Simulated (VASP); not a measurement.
Runs of VASP 6.6.1 on WC. The structure is that of space group Fm-3m (No. 225), or close to it. The cells are those of the table. 

```csv
cell,gap on the mesh (eV),pressure (GPa)
"a = 2.977 Å, angles 60.0°, 2 atoms",none,54.7
"a = 3.225 Å, angles 60.0°, 2 atoms",none,-36.8
"a = 2.979, b = 2.979, c = 2.853 Å, angles 61.4, 61.4, 57.2°, 2 atoms",none,(a)
"a = 2.916, b = 2.916, c = 2.853 Å, angles 60.7, 60.7, 58.6°, 2 atoms",none,(b)
"a = 3.349 Å, angles 60.0°, 2 atoms",none,-54.2
```

Alike in all rows: task single point; level r2SCAN; potentials or basis VASP PAW PBE potentials, release 64 (W_sv, C); no spin polarisation; k mesh 18 × 18 × 18; cutoff (eV) 520; smearing gaussian 0.15 eV.

Problem. Estimate the missing entries.

Solution. (a) 91.8; (b) 117.3.

Caveats: the PAW data sets were made with another functional, which shifts forces and pressure a little; spin-orbit coupling is left out, which moves the levels of the heavy elements; the cell stands under tension (at least some runs); the cell stands under pressure (at least some runs); the stress differs along the axes, from 34 to 121 GPa (at least some runs); the stress differs along the axes, from 80 to 136 GPa (at least some runs).

A k mesh can miss the band edges, and the runs leave out spin-orbit coupling on W.

A gap of «none» marks levels without a gap at the run's occupations.

Time and hardware: 5 timed runs behind this (r2SCAN single point; inputs of 2 atoms) took 2 to 5.4 min of wall time each (median 4.6 min), on one MPI rank of Intel Xeon Platinum 8488C (Sapphire Rapids). Launch command: `mpirun -np 1 vasp_std > vasp.out`. The hosts were shared, so the times are rough.
